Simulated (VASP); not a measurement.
# AlGa3N4 (P1) in VASP: a series of runs

Runs on AlGa3N4. Level: r2SCAN. Tasks: single point.

All numbers are computed with VASP 6.6.1; they aren't measurements. Logs are shortened: lines on timing, memory, paths and dates and some standing lists are left out, and cuts for length are marked.

## Step 1: The cell of the first run

The typed cell holds 8 atoms: a = 5.139 Å, b = 3.163 Å, c = 5.477 Å, α = 90.00°, β = 90.04°, γ = 90.00°.

## Step 2: Single point, r2SCAN (atoms displaced along a vibrational mode)

File POSCAR:

```
AlGa3N4
1.0
    5.1389202019      0.0000000000      0.0000171885
    0.0000000000      3.1634143063      0.0000000000
   -0.0036943786      0.0000000000      5.4769945779
Al Ga N
1 3 4
Direct
    0.0005828853      0.5031968302      0.6672982354
    0.4991712869      0.4959493000      0.3350606988
    0.4992511917      0.0331919849      0.8314570704
    0.9998609984     -0.0308023609      0.1661913851
    0.1194130440      0.4756348608      0.3406010344
    0.1173310426      0.0032280755      0.8259310373
    0.6202395499     -0.0031701255      0.1661937141
    0.6317500112      0.5264175485      0.6672678245
```

File INCAR.step1:

```
PREC     = Accurate       # precision mode
ENCUT    = 520            # plane-wave cutoff, eV
ISMEAR   = 0              # smearing method
SIGMA    = 0.05           # smearing width, eV
LREAL    = F              # projectors in reciprocal space
LASPH    = T              # aspherical terms in the spheres
NELM     = 80             # most SCF steps
NBANDS   = 41             # bands
GGA      = PE             # functional
ALGO     = Normal         # electronic algorithm
EDIFF    = 1E-4           # SCF threshold, eV
LWAVE    = T              # write WAVECAR
LCHARG   = F              # write CHGCAR
```

File INCAR.step2:

```
PREC     = Accurate       # precision mode
ENCUT    = 520            # plane-wave cutoff, eV
EDIFF    = 1E-6           # SCF threshold, eV
ISMEAR   = 0              # smearing method
SIGMA    = 0.05           # smearing width, eV
LREAL    = F              # projectors in reciprocal space
LASPH    = T              # aspherical terms in the spheres
NELM     = 80             # most SCF steps
ALGO     = Normal         # electronic algorithm
ISIF     = 2              # what is computed and relaxed
LWAVE    = F              # write WAVECAR
LCHARG   = F              # write CHGCAR
METAGGA  = R2SCAN         # meta-GGA
LMIXTAU  = T            
NBANDS   = 41             # bands
ISTART   = 1
```

File KPOINTS:

```
Automatic mesh
0
Gamma
  6 8 4
```

Potentials or basis: VASP PAW PBE potentials, release 64 (Al, Ga_d, N).

Launch:

```bash
> cat potpaw_PBE.64/Al/POTCAR potpaw_PBE.64/Ga_d/POTCAR potpaw_PBE.64/N/POTCAR > POTCAR
> cp INCAR.step1 INCAR
> mpirun -np 1 vasp_std > vasp.out
> cp INCAR.step2 INCAR
> mpirun -np 1 vasp_std > vasp.out
```

OUTCAR:

```text
PREC = Accurate
   ENCUT = 520
   EDIFF = 1E-6
   ISMEAR = 0
   LREAL = F
   LASPH = T
   NELM = 80
   ISIF = 2
   METAGGA = R2SCAN
   ISTART = 1

 ion  position               nearest neighbor table
   1  0.001  0.503  0.667-   5 1.89   8 1.90   6 1.90   6 1.90   3 3.10   4 3.10   3 3.11   4 3.12

   2  0.499  0.496  0.335-   7 1.93   7 1.94   8 1.94   5 1.95
   3  0.499  0.033  0.831-   8 1.93   7 1.94   8 1.96   6 1.97   1 3.10   1 3.11
   4  1.000  0.969  0.166-   5 1.93   7 1.95   6 1.96   5 1.96   1 3.10   1 3.12
   5  0.119  0.476  0.341-   1 1.89   4 1.93   2 1.95   4 1.96
   6  0.117  0.003  0.826-   1 1.90   1 1.90   4 1.96   3 1.97
   7  0.620  0.997  0.166-   2 1.93   2 1.94   3 1.94   4 1.95
   8  0.632  0.526  0.667-   1 1.90   3 1.93   2 1.94   3 1.96

  LATTYP: Found a simple monoclinic cell.
 ALAT       =     5.1389202019
 B/A-ratio  =     0.6155795735
 C/A-ratio  =     1.0657872877
 COS(beta)  =    -0.0006711817

  Lattice vectors:

 A1 = (   5.1389202019,   0.0000000000,   0.0000171885)
 A2 = (   0.0000000000,   3.1634143063,   0.0000000000)
 A3 = (  -0.0036943786,   0.0000000000,   5.4769945779)

Analysis of symmetry for initial positions (statically):
=====================================================================
 Subroutine PRICEL returns:
 Original cell was already a primitive cell.

 Routine SETGRP: Setting up the symmetry group for a
 simple monoclinic supercell.

 Subroutine GETGRP returns: Found  1 space group operations
 (whereof  1 operations were pure point group operations)
 out of a pool of  4 trial point group operations.

The static configuration has the point symmetry C_1 .

Analysis of symmetry for dynamics (positions and initial velocities):
=====================================================================
 Subroutine PRICEL returns:
 Original cell was already a primitive cell.

 Routine SETGRP: Setting up the symmetry group for a
 simple monoclinic supercell.

 Subroutine GETGRP returns: Found  1 space group operations
 (whereof  1 operations were pure point group operations)
 out of a pool of  4 trial point group operations.

The dynamic configuration has the point symmetry C_1 .

 Subroutine INISYM returns: Found  1 space group operations
 (whereof  1 operations are pure point group operations),
 and found     1 'primitive' translations

----------------------------------------------------------------------------------------

                                     Primitive cell

  volume of cell :      89.0369

  direct lattice vectors                    reciprocal lattice vectors
     5.138920202  0.000000000  0.000017188     0.194593408  0.000000000  0.000131258
     0.000000000  3.163414306  0.000000000     0.000000000  0.316114142  0.000000000
    -0.003694379  0.000000000  5.476994578    -0.000000611  0.000000000  0.182581886

  length of vectors
     5.138920202  3.163414306  5.476995824     0.194593453  0.316114142  0.182581886

  position of ions in fractional coordinates (direct lattice)
     0.000582885  0.503196830  0.667298235
     0.499171287  0.495949300  0.335060699
     0.499251192  0.033191985  0.831457070
     0.999860998  0.969197639  0.166191385
     0.119413044  0.475634861  0.340601034
     0.117331043  0.003228075  0.825931037
     0.620239550  0.996829875  0.166193714
     0.631750011  0.526417548  0.667267825

  ion indices of the primitive-cell ions
   primitive index   ion index
                 1           1
                 2           2
                 3           3
                 4           4
                 5           5
                 6           6
                 7           7
                 8           8

----------------------------------------------------------------------------------------

 KPOINTS: Automatic mesh

Automatic generation of k-mesh.
 Grid dimensions read from file:
 generate k-points for:    6    8    4

 Generating k-lattice:

  Cartesian coordinates                     Fractional coordinates (reciprocal lattice)
     0.032432235  0.000000000  0.000021876     0.166666667  0.000000000  0.000000000
     0.000000000  0.039514268  0.000000000     0.000000000  0.125000000  0.000000000
    -0.000000153  0.000000000  0.045645471     0.000000000  0.000000000  0.250000000

  Length of vectors
     0.032432242  0.039514268  0.045645471

  Shift w.r.t. Gamma in fractional coordinates (k-lattice)
     0.000000000  0.000000000  0.000000000

 Subroutine IBZKPT returns following result:
 ===========================================

 Found    100 irreducible k-points:

 Following reciprocal coordinates:
            Coordinates               Weight
  0.000000  0.000000  0.000000      1.000000
  0.166667  0.000000  0.000000      2.000000
  0.333333  0.000000  0.000000      2.000000
  0.500000  0.000000  0.000000      1.000000
  0.000000  0.125000  0.000000      2.000000
  0.166667  0.125000  0.000000      2.000000
[... 16 lines left out ...]
  0.000000  0.500000  0.000000      1.000000
  0.166667  0.500000  0.000000      2.000000
 [... further k-points ...]
   k-points           NKPTS =    100   k-points in BZ     NKDIM =    100   number of bands    NBANDS=     41
   number of dos      NEDOS =    301   number of ions     NIONS =      8
   total plane-waves  NPLWV =  40320
   dimension x,y,z NGX =    40 NGY =   24 NGZ =   42
   dimension x,y,z NGXF=    80 NGYF=   48 NGZF=   84
   ions per type =               1   3   4
   NGX,Y,Z   is equivalent  to a cutoff of  12.94, 12.61, 12.75 a.u.
   NGXF,Y,Z  is equivalent  to a cutoff of  25.88, 25.23, 25.50 a.u.
 SYSTEM =  unknown system
   PREC   = accura    normal or accurate (medium, high low for compatibility)
   ISTART =      1    job   : 0-new  1-cont  2-samecut
   ICHARG =      0    charge: 1-file 2-atom 10-const
   ISPIN  =      1    spin polarized calculation?
   LNONCOLLINEAR =      F non collinear calculations
   LSORBIT =      F    spin-orbit coupling
   LASPH  =      T    aspherical Exc in radial PAW
   ENCUT  =  520.0 eV  38.22 Ry    6.18 a.u.   9.55  5.88 10.18*2*pi/ulx,y,z
   NELM   =     80;   NELMIN=  2; NELMDL=  0     # of ELM steps
   EDIFF  = 0.1E-05   stopping-criterion for ELM
   LREAL  =      F    real-space projection
   EDIFFG = 0.1E-04   stopping-criterion for IOM
   NSW    =      0    number of steps for IOM
   IBRION =     -1    ionic relax: 0-MD 1-quasi-New 2-CG
   NFREE  =      0    steps in history (QN), initial steepest desc. (CG)
   ISIF   =      2    stress and relaxation
   ISYM   =      2    0-nonsym 1-usesym 2-fastsym
   POTIM  = 0.5000    time-step for ionic-motion
   TEBEG  =    0.0;   TEEND  =   0.0 temperature during run
   PSTRESS=    0.0 pullay stress
   NELECT =      62.0000    total number of electrons
   NUPDOWN=      -1.0000    fix difference up-down
   EMIN   =  10.00;   EMAX   =-10.00  energy-range for DOS
   EFERMI =   0.00;   METHOD = LEGACY
   ISMEAR =     0;   SIGMA  =   0.05  broadening in eV -4-tet -1-fermi 0-gaus
   EFERMI_NEDOS =   21; number of points for ismear=-14 and -15
   IALGO  =     38    algorithm
   IMIX   =      4    mixing-type and parameters
     AMIX     =   0.40;   BMIX     =  1.00
     AMIX_MAG =   1.60;   BMIX_MAG =  1.00
  volume/ion in A,a.u.               =      11.13        75.11
  Fermi-wavevector in a.u.,A,eV,Ry     =   1.451049  2.742084 28.647641  2.105542
  Thomas-Fermi vector in A             =   2.568591
   LORBIT       =      0    0 simple, 1 ext, 2 COOP (PROOUT), +10 PAW based schemes
   METAGGA = R2SCAN    functional components
   LHFCALC =     F    Hartree Fock is set to
   AEXX    =    0.0000 exact exchange contribution
   IVDW    =     0    specifies the selected vdW correction
   LEPSILON=     F    determine dielectric tensor
   LRPA    =     F    only Hartree local field effects (RPA)
 non-spin polarized calculation
 Gauss-broadening in eV      SIGMA  =   0.05
  energy-cutoff  :      520.00
  volume of cell :       89.04
 maximum number of plane-waves:      2414
 NGX is ok and might be reduce to    40

 number of electron      61.9999993 magnetization

 Free energy of the ion-electron system (eV)
  ---------------------------------------------------
  ext. energy  EPLUGINS =         0.00000000
  ---------------------------------------------------
  free energy    TOTEN  =       -84.86717845 eV

  energy without entropy =      -84.86717845  energy(sigma->0) =      -84.86717845

 E-fermi :   5.5739     XC(G=0): -12.3752

 val. band max:        5.3259966447   @ k =   0.0000   0.0000   0.0000
 cond. band min:       8.1765652871   @ k =   0.0000   0.0000   0.0000
 fundamental gap:      2.8505686425
 Fermi energy:         5.5738841819

 k-point     1 :       0.0000    0.0000    0.0000
  band No.  band energies     occupation
      1     -11.3231      2.00000
      2     -10.3013      2.00000
      3     -10.1171      2.00000
      4      -9.7969      2.00000
      5      -8.3486      2.00000
      6      -8.3377      2.00000
[... 33 lines left out ...]
     40      16.1944      0.00000
     41      16.5863      0.00000

 k-point     2 :       0.1667    0.0000    0.0000
  band No.  band energies     occupation
      1     -11.2376      2.00000
      2     -10.3112      2.00000
      3     -10.1285      2.00000
      4      -9.8023      2.00000
      5      -8.3434      2.00000
      6      -8.3340      2.00000
[... 33 lines left out ...]
     40      16.2746      0.00000
     41      16.5153      0.00000

 k-point     3 :       0.3333    0.0000    0.0000
  band No.  band energies     occupation
      1     -11.0076      2.00000
      2     -10.4130      2.00000
      3     -10.1319      2.00000
      4      -9.8088      2.00000
      5      -8.3362      2.00000
      6      -8.3342      2.00000
[... 33 lines left out ...]
     40      16.0527      0.00000
     41      16.4818      0.00000

 k-point     4 :       0.5000    0.0000    0.0000
  band No.  band energies     occupation
      1     -10.7780      2.00000
      2     -10.5915      2.00000
      3     -10.1230      2.00000
      4      -9.8098      2.00000
      5      -8.3385      2.00000
      6      -8.3307      2.00000
[... 825 lines left out ...]
     40      15.4227      0.00000
     41      15.5907      0.00000

 k-point    23 :       0.0000    0.5000    0.0000
  band No.  band energies     occupation
      1     -10.3171      2.00000
      2     -10.2144      2.00000
      3      -9.9388      2.00000
      4      -9.7106      2.00000
      5      -8.2942      2.00000
      6      -8.2627      2.00000
[... 33 lines left out ...]
     40      15.7799      0.00000
     41      16.2681      0.00000

 k-point    24 :       0.1667    0.5000    0.0000
  band No.  band energies     occupation
      1     -10.2983      2.00000
      2     -10.1878      2.00000
      3      -9.9467      2.00000
      4      -9.6929      2.00000
      5      -8.2827      2.00000
      6      -8.2561      2.00000
[... 33 lines left out ...]
     40      15.6323      0.00000
     41      15.8844      0.00000

 [... further k-points ...]
[... 5 lines left out ...]
  --------------------------------------------------------------------------------------
  -------------------------------------------------------------------------------------
  Total        0.3329461      0.2966175      0.4271888      0.0401112     -0.1819585     -0.0043974
  in kB        5.9912064      5.3374895      7.6870592      0.7217823     -3.2742564     -0.0791292
  external PRESSURE =       6.3385850 kB  Pullay stress =       0.0000000 kB

 VOLUME and BASIS-vectors are now :
 -----------------------------------------------------------------------------
  energy-cutoff  :      520.00
  volume of cell :       89.04
      direct lattice vectors                 reciprocal lattice vectors
     5.138920202  0.000000000  0.000017188     0.194593408  0.000000000  0.000131258
     0.000000000  3.163414306  0.000000000     0.000000000  0.316114142  0.000000000
    -0.003694379  0.000000000  5.476994578    -0.000000611  0.000000000  0.182581886

 POSITION                                       TOTAL-FORCE (eV/Angst)
 -----------------------------------------------------------------------------------
      0.00053      1.59182      3.65479        -0.009315     -0.020398     -0.020528
      2.56396      1.56889      1.83513        -0.006778      0.068058      0.026264
      2.56254      0.10500      4.55389        -0.027344     -0.558830      0.046072
      5.13759      3.06597      0.91025        -0.017860      0.517490     -0.048204
      0.61240      1.50463      1.86547        -0.015096      0.076223      0.106864
      0.59990      0.01021      4.52362        -0.033509     -0.010193     -0.047372
      3.18675      3.15339      0.91025         0.010173      0.009766     -0.031822
      3.24405      1.66528      3.65463         0.099728     -0.082115     -0.031275
 -----------------------------------------------------------------------------------
    total drift:                               -0.035991     -0.001014     -0.001298

  FREE ENERGIE OF THE ION-ELECTRON SYSTEM (eV)
  ---------------------------------------------------
  free  energy   TOTEN  =       -84.8671784451 eV

  energy  without entropy=      -84.8671784451  energy(sigma->0) =      -84.86717845
```

Run time: 8.1 min. Hardware: 1 thread of Intel Xeon 6975P-C (Granite Rapids), shared host; peak memory 0.4 GiB.

What came out:

```yaml
Free_energy: -84.8672 eV
Pressure: 0.6 GPa
Largest_force: 0.561 eV/Å
Band_gap_on_the_k_mesh: 2.85 eV
```

Forces on the atoms (eV/Å):
```
Al  -0.009 -0.020 -0.021
Ga  -0.007  0.068  0.026
Ga  -0.027 -0.559  0.046
Ga  -0.018  0.517 -0.048
N   -0.015  0.076  0.107
N   -0.034 -0.010 -0.047
N    0.010  0.010 -0.032
N    0.100 -0.082 -0.031
```

Caveat: the cell differs from its parent crystal (atoms displaced along a vibrational mode); the PAW data sets were made with another functional, which shifts forces and pressure a little.

(Continued in part 2 of 2.)
